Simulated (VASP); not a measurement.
Crystal: Re4RuW.

```
Re Ru W
1.0
     4.37135    0.00000    0.00000
    -2.18567    3.78570    0.00000
     0.00000    0.00000    5.57405
Re Ru W
4 1 1
Direct
  0.33333 0.66667 0.23924
  0.33333 0.66667 0.76076
  0.66667 0.33333 0.76076
  0.66667 0.33333 0.23924
  0.00000 0.00000 0.50000
  0.00000 0.00000 0.00000
```

The cell was generated, and may not be a known phase.

- Program: VASP 6.6.1
- Task: relaxation of cell and atoms
- Functional: PBE
- Potentials or basis: VASP PAW PBE potentials, release 64 (Re, Ru_pv, W_sv)
- Cutoff: 600 eV
- k mesh: 6 × 6 × 4
- Occupations: gaussian, width 0.1 eV
- Spin: no spin polarisation

At the start: pressure -1.0 GPa; volume 15.37 Å³/atom.

**Question.** Where does the relaxation end?

**Answer.** Over 7 steps the energy falls by 7.4 meV/atom and the volume is 15.26 Å³/atom (-0.8 %); space group P6/mmm (No. 191, to 0.1 Å) before and after.

Step by step:
| step | energy change (eV) | largest force (eV/Å) | pressure (GPa) | volume (Å³) |
| --- | --- | --- | --- | --- |
| 1 | 0.0000 | 0.4123 | -0.97 | 92.24 |
| 2 | -0.0304 | 0.2020 | 2.21 | 90.99 |
| 3 | -0.0362 | 0.2708 | 1.21 | 91.34 |
| 4 | -0.0327 | 0.0898 | -3.38 | 92.47 |
| 5 | -0.0419 | 0.0992 | -0.82 | 91.83 |
| 6 | -0.0431 | 0.0581 | 0.73 | 91.33 |
| 7 | -0.0444 | 0.0045 | 0.10 | 91.54 |

Final structure:
```
Re Ru W
1.0
     4.38569    0.00000    0.00000
    -2.19285    3.79812    0.00000
     0.00000    0.00000    5.49546
Re Ru W
4 1 1
Cartesian
  0.0000 2.5321 1.3419
  0.0000 2.5321 4.1536
  2.1928 1.2660 4.1536
  2.1928 1.2660 1.3419
  0.0000 0.0000 2.7477
  0.0000 0.0000 0.0000
```

The PBE cell relaxation behind this (6 atoms in its input) needed 7.9 min on one MPI rank of Intel Xeon Platinum 8259CL (Skylake/Cascade Lake). The command was `mpirun -np 1 vasp_std > vasp.out`. The host was shared with other jobs.
